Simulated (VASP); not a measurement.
# PtSO in VASP: single point with PBE0

Aim: the single point of PtSO with PBE0.

Program: VASP 6.6.1. These are calculated values, not measurements. Logs are shortened: lines on timing, memory, paths and dates and some standing lists are left out, and cuts for length are marked.

### Step 1. The cell of the first run

The cell holds a slab with vacuum, 3 atoms: a = 3.343 Å, b = 3.343 Å, c = 29.108 Å, α = 90.00°, β = 90.00°, γ = 120.00°.

### Step 2. Single point, PBE0

File POSCAR:

```
PtSO
1.0
    3.3429149168      0.0000000000      0.0000000000
   -1.6714574584      2.8950492407      0.0000000000
    0.0000000000      0.0000000000     29.1078253048
Pt O S
1 1 1
Direct
    0.0000000000      0.0000000000      0.3119033094
    0.3333333333      0.6666666667      0.3450409456
    0.6666666667      0.3333333333      0.2706413587
```

File INCAR.step1:

```
SYSTEM = PtSO
ALGO = Normal ; DIPOL = 0.5 0.5 0.309
EDIFF = 1E-5 ; ENCUT = 520
GGA = PE ; IDIPOL = 3
ISIF = 2 ; ISMEAR = 0
LASPH = .True. ; LCHARG = .False.
LDIPOL = .True. ; LREAL = .False.
LWAVE = .True. ; NBANDS = 18
NELM = 60 ; PREC = Accurate
SIGMA = 0.01
```

File INCAR.step2:

```
SYSTEM = PtSO
AEXX = 0.25 ; ALGO = Normal
DIPOL = 0.5 0.5 0.309 ; EDIFF = 1E-7
ENCUT = 520 ; GGA = PE
IDIPOL = 3 ; ISIF = 2
ISMEAR = 0 ; ISTART = 1
LASPH = .True. ; LCHARG = .False.
LDIPOL = .True. ; LHFCALC = .True.
LREAL = .False. ; LWAVE = .False.
NBANDS = 18 ; NELM = 60
PREC = Accurate ; PRECFOCK = Normal
SIGMA = 0.01
```

File KPOINTS:

```
k-points
0
Gamma
  6 6 1
  0 0 0
```

Potentials or basis: VASP PAW PBE potentials, release 64 (Pt, O, S).

Command:

```
$ cat potpaw_PBE.64/Pt/POTCAR potpaw_PBE.64/O/POTCAR potpaw_PBE.64/S/POTCAR > POTCAR
$ cp INCAR.step1 INCAR
$ mpirun -np 1 vasp_std > vasp.out
$ cp INCAR.step2 INCAR
$ mpirun -np 1 vasp_std > vasp.out
```

OUTCAR:

```text
SYSTEM = PtSO
   AEXX = 0.25
   EDIFF = 1E-7
   ENCUT = 520
   GGA = PE
   ISIF = 2
   ISMEAR = 0
   ISTART = 1
   LASPH = .True.
   LHFCALC = .True.
   LREAL = .False.
   NELM = 60
   PREC = Accurate
   PRECFOCK = Normal

 ion  position               nearest neighbor table
   1  0.000  0.000  0.312-   2 2.16   2 2.16   2 2.16   3 2.27   3 2.27   3 2.27
   2  0.333  0.667  0.345-   1 2.16   1 2.16   1 2.16
   3  0.667  0.333  0.271-   1 2.27   1 2.27   1 2.27

  LATTYP: Found a hexagonal cell.
 ALAT       =     3.3429149168
 C/A-ratio  =     8.7073186214

  Lattice vectors:

 A1 = (   3.3429149168,   0.0000000000,   0.0000000000)
 A2 = (  -1.6714574584,   2.8950492407,   0.0000000000)
 A3 = (   0.0000000000,   0.0000000000,  29.1078253048)

Analysis of symmetry for initial positions (statically):
=====================================================================
 Subroutine PRICEL returns:
 Original cell was already a primitive cell.

 Routine SETGRP: Setting up the symmetry group for a
 hexagonal supercell.

 Subroutine GETGRP returns: Found  6 space group operations
 (whereof  6 operations were pure point group operations)
 out of a pool of 24 trial point group operations.

The static configuration has the point symmetry C_3v.

Analysis of symmetry for dynamics (positions and initial velocities):
=====================================================================
 Subroutine PRICEL returns:
 Original cell was already a primitive cell.

 Routine SETGRP: Setting up the symmetry group for a
 hexagonal supercell.

 Subroutine GETGRP returns: Found  6 space group operations
 (whereof  6 operations were pure point group operations)
 out of a pool of 24 trial point group operations.

The dynamic configuration has the point symmetry C_3v.

 Subroutine INISYM returns: Found  6 space group operations
 (whereof  6 operations are pure point group operations),
 and found     1 'primitive' translations

----------------------------------------------------------------------------------------

                                     Primitive cell

  volume of cell :     281.7027

  direct lattice vectors                    reciprocal lattice vectors
     3.342914917  0.000000000  0.000000000     0.299140129  0.172708634  0.000000000
    -1.671457458  2.895049241  0.000000000     0.000000000  0.345417268  0.000000000
[... 82 lines left out ...]
   EMIN   =  10.00;   EMAX   =-10.00  energy-range for DOS
   EFERMI =   0.00;   METHOD = LEGACY
   ISMEAR =     0;   SIGMA  =   0.01  broadening in eV -4-tet -1-fermi 0-gaus
   EFERMI_NEDOS =   21; number of points for ismear=-14 and -15
   IALGO  =     38    algorithm
   IMIX   =      1    mixing-type and parameters
     AMIX     =   0.40;   BMIX     =  1.00
     AMIX_MAG =   1.60;   BMIX_MAG =  1.00
  volume/ion in A,a.u.               =      93.90       633.67
  Fermi-wavevector in a.u.,A,eV,Ry     =   0.699765  1.322364  6.662374  0.489671
  Thomas-Fermi vector in A             =   1.783733
   LORBIT       =      0    0 simple, 1 ext, 2 COOP (PROOUT), +10 PAW based schemes
   GGA     = PE    functional components
   LHFCALC =     T    Hartree Fock is set to
   PRECFOCK=normal    Normal, Fast or Accurate (Low or Medium for compatibility)
   ENCUT4O =  -1.0   cutoff for four orbital integrals eV
   NKREDX  =     1    reduce k-point grid by
   NKREDY  =     1    reduce k-point grid by
   NKREDZ  =     1    reduce k-point grid by
   AEXX    =    0.2500 exact exchange contribution
   HFSCREEN=    0.0000 screening length (either q_TF or 0.3 A-1)
   HFSCREENC=   0.0000 screening length for correlation (either q_TF or 0.3 A-1)
   ENCUTFOCK=  -1.0 apply spherical cutoff to Coloumb kernel
   IVDW    =     0    specifies the selected vdW correction
   LEPSILON=     F    determine dielectric tensor
   LRPA    =     F    only Hartree local field effects (RPA)
 non-spin polarized calculation
 Gauss-broadening in eV      SIGMA  =   0.01
  energy-cutoff  :      520.00
  volume of cell :      281.70
 maximum number of plane-waves:      7645
 NGX is ok and might be reduce to    28
  NGX = 20; NGY = 20; NGZ =168

 number of electron      21.9999998 magnetization

 dipolmoment           0.000000      0.000000      0.118255 electrons x Angstroem

 Free energy of the ion-electron system (eV)
  ---------------------------------------------------
  ext. energy  EPLUGINS =         0.00000000
  ---------------------------------------------------
  free energy    TOTEN  =       -21.73111711 eV

  energy without entropy =      -21.73111711  energy(sigma->0) =      -21.73111711

 E-fermi :  -6.1040     XC(G=0):  -1.7005

 val. band max:       -6.1520319285   @ k =   0.1667  -0.0000   0.0000
 cond. band min:      -2.9276880494   @ k =   0.3333   0.3333   0.0000
 fundamental gap:      3.2243438790
 Fermi energy:        -6.1040051357

 k-point     1 :       0.0000    0.0000    0.0000
  band No.  band energies     occupation
      1     -25.1927      2.00000
      2     -21.1004      2.00000
      3     -12.7700      2.00000
      4     -12.7700      2.00000
      5     -12.4948      2.00000
      6      -9.5600      2.00000
[... 124 lines left out ...]
      5     -11.5257      2.00000
      6     -10.2406      2.00000
[... 10 lines left out ...]
     17       6.0356      0.00000
     18       6.6262      0.00000

------------------------ aborting loop because EDIFF is reached ----------------------------------------

 vacuum level on the upper side and lower side of the slab       (xc-potential included)         1.083        -1.147

  FORCE on cell =-STRESS in cart. coord.  units (eV):
  Direction    XX          YY          ZZ          XY          YZ          ZX
  --------------------------------------------------------------------------------------
  -------------------------------------------------------------------------------------
  Total       -1.1513900     -1.1513900     -0.6679262      0.0000000     -0.0000000     -0.0000000
  in kB       -6.5485026     -6.5485026     -3.7988138      0.0000000     -0.0000000     -0.0000000
  external PRESSURE =      -5.6319396 kB  Pullay stress =       0.0000000 kB

 VOLUME and BASIS-vectors are now :
 -----------------------------------------------------------------------------
  energy-cutoff  :      520.00
  volume of cell :      281.70
      direct lattice vectors                 reciprocal lattice vectors
     3.342914917  0.000000000  0.000000000     0.299140129  0.172708634  0.000000000
    -1.671457458  2.895049241  0.000000000     0.000000000  0.345417268  0.000000000
     0.000000000  0.000000000 29.107825305     0.000000000  0.000000000  0.034355023

 POSITION                                       TOTAL-FORCE (eV/Angst)
 -----------------------------------------------------------------------------------
      0.00000      0.00000      9.07883         0.000000      0.000000      0.277710
     -0.00000      1.93003     10.04339         0.000000      0.000000     -0.432628
      1.67146      0.96502      7.87778        -0.000000      0.000000      0.154918
 -----------------------------------------------------------------------------------
    total drift:                               -0.000000     -0.000000      0.001092

  FREE ENERGIE OF THE ION-ELECTRON SYSTEM (eV)
  ---------------------------------------------------
  free  energy   TOTEN  =       -21.7311171088 eV

  energy  without entropy=      -21.7311171088  energy(sigma->0) =      -21.73111711

 vacuum level on the upper side and lower side of the slab         3.054         0.779
```

Run time: 32 min. Hardware: 1 thread of Intel Xeon Platinum 8259CL at 2.50GHz (Skylake/Cascade Lake), shared host; peak memory 0.49 GiB.

Results:

| Quantity | Value |
| --- | --- |
| Free energy | -21.7311 eV |
| Largest force | 0.433 eV/Å |
| Band gap on the k mesh | 3.22 eV (least direct gap 3.72 eV) |

Forces in eV/Å, atoms in the order of the input:
```
Pt   0.000  0.000  0.278
O    0.000  0.000 -0.433
S    0.000  0.000  0.155
```

Levels at points of the mesh, in eV from the valence-band top:
| k point | band 9 | band 10 | band 11 | band 12 | band 13 | band 14 |
| --- | --- | --- | --- | --- | --- | --- |
| (0.00, 0.00, 0.00) | -0.76 | -0.76 | -0.47 | 5.46 | 5.46 | 6.46 |
| (0.50, 0.00, 0.00) | -2.23 | -1.94 | -1.17 | 4.50 | 5.14 | 8.18 |

Caveat: the PAW data sets were made with another functional, which shifts forces and pressure a little; spin-orbit coupling is left out, which moves the levels of the heavy elements.
